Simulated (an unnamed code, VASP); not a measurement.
# Two plane-wave programs on ZnO

```xyz
4
Lattice="3.1641 0.0000 0.0000 -1.5821 2.7402 0.0000 0.0000 0.0000 6.5735" Properties=species:S:1:pos:R:3 pbc="T T T"
Zn    0.0000    0.0000    4.9302
Zn    0.0000    0.0000    1.6434
O     0.0000    1.8268    1.6434
O     1.5821    0.9134    4.9302
```

Alike in both runs: task single point; functional PBE; dispersion D3(BJ); k mesh 12 × 12 × 6; occupations gaussian, width 0.05 eV; no spin polarisation.

```csv
,VASP,unnamed code
version,VASP 6.6.1,unnamed code
potentials or method,"VASP PAW PBE potentials, release 64 (Zn, O)","scalar-relativistic, plane waves, PAW"
plane-wave cutoff (eV),520,420
valence electrons in the cell,36,36
```

```tsv
	VASP	unnamed code	unnamed code less VASP
gap on the k mesh at the Fermi level (eV)	0.79	0.78	-0.010
least direct gap on the mesh (eV)	0.79	0.78	-0.010
pressure (GPa)	12.1	10.9	-1.17
traceless stress, the component that is largest in VASP (GPa)	-13.35	-12.08	+1.276
```

Run times:

|  | VASP | unnamed code |
| --- | --- | --- |
| wall time | not given | 2.1 s |
| run on | 1 core | 1 thread |
| processor | Intel Xeon 8259CL | AMD EPYC 9R45 (Zen 5) |
| launch command | `mpirun -np 1 vasp_std > vasp.out` | `dft run input.yaml --threads 1 --pin off --max-ram 2560MiB --backend cpu --events-out ev --progress --plain --runs-dir out` |

Each time is that of a single run on a shared host, so it is rough. A run may also have computed things that aren't shown. The unnamed code was a development build. These times show the scale of the cost.
